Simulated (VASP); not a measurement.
Runs of VASP 6.6.1 on AlAs (zincblende type). The structure is that of space group F-43m (No. 216), or close to it. The cells are those of the table. 

```csv
cell,gap on the mesh (eV),pressure (GPa)
"a = 3.882 Å, angles 60.0°, 2 atoms",1.31,11.6
"a = 3.968 Å, angles 60.0°, 2 atoms",1.44,5.0
"a = 4.051 Å, angles 60.0°, 2 atoms",1.54,0.2
"a = 3.491 Å, angles 60.0°, 2 atoms",0.48,76.1
"a = 3.631 Å, angles 60.0°, 2 atoms",0.84,(a)
"a = 3.760 Å, angles 60.0°, 2 atoms",1.11,24.4
"a = 3.319 Å, angles 60.0°, 2 atoms",none,(b)
```

Alike in all rows: task single point; level PBE; potentials or basis VASP PAW PBE potentials, release 64 (Al, As); no spin polarisation; k mesh 11 × 11 × 11; smearing fermi-dirac 0.08 eV.

Question: Fill in the values left out.

Answer: (a) 44.4; (b) 136.4.

Caveats: the cell stands under pressure (at least some runs); an odd mesh through Γ misses points on the zone boundary, where band edges can lie (at least some runs); semilocal functionals underestimate gaps, and a narrow one can read as zero (at least some runs).

A k mesh can miss the band edges, and the runs leave out spin-orbit coupling on As.

A gap of «none» marks levels without a gap at the run's occupations.

Cost: 7 timed runs behind this (PBE single point; inputs of 2 atoms) needed 8.6 to 22 s of wall time each (median 16 s), on one MPI rank of Intel Xeon Platinum 8259CL (Skylake/Cascade Lake). Launch command: `mpirun -np 1 vasp_std > vasp.out`. The hosts were shared with other jobs, which can slow a run.
